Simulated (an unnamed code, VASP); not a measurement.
## Two plane-wave programs on NiO2

```xyz
3
Lattice="1.3859 0.8002 6.9596 -1.3859 0.8002 6.9596 0.0000 -1.6003 6.9596" Properties=species:S:1:pos:R:3 pbc="T T T"
Ni    0.0000    0.0000    0.0000
O     0.0000    0.0000   12.9786
O     0.0000    0.0000    7.9002
```

Alike in both runs: functional r2SCAN; k mesh 6 × 6 × 6; occupations gaussian, width 0.1 eV; no spin polarisation.

The unnamed code relaxed the structure, and its values are those at the end. VASP's run is a single point on that final structure, the one shown.

|  | VASP | unnamed code |
| --- | --- | --- |
| version | VASP 6.6.1 | unnamed code |
| potentials or method | VASP PAW PBE potentials, release 64 (Ni_sv_GW, O) | scalar-relativistic, plane waves, PAW |
| plane-wave cutoff (eV) | 770 | 500 |
| valence electrons in the cell | 30 | 30 |

The unnamed code gave:

```
gap on the k mesh at the Fermi level (eV) : 1.97
least direct gap on the mesh (eV)         : 2.23
pressure (GPa)                            : 0.1
rms of the force components (eV/Å)        : 0.004
```

Task: Estimate VASP's values.

Result: gap on the k mesh at the Fermi level (eV): 1.95; least direct gap on the mesh (eV): 2.21; pressure (GPa): 0.6; rms of the force components (eV/Å): 0.032.

VASP's potentials were made for PBE, not for r2SCAN. With one functional, cell and mesh, what is left measures potentials, basis and numerics.

The k mesh is coarse, so the values compare programs but aren't converged.

Run times:

|  | unnamed code | VASP |
| --- | --- | --- |
| wall time | 46 s | not given |
| run on | 1 thread | 1 core |
| processor | Arm Neoverse N1 | Intel Xeon Platinum 8375C (Ice Lake) |
| launch command | `dft run input.yaml --threads 1 --pin off --max-ram 2560MiB --backend cpu --events-out ev --progress --plain --runs-dir out` | `mpirun -np 1 vasp_std > vasp.out` |

Each time is that of a single run on a shared host, so it is rough. The unnamed code's time covers its whole relaxation, of 4 steps. The unnamed code was a development build.
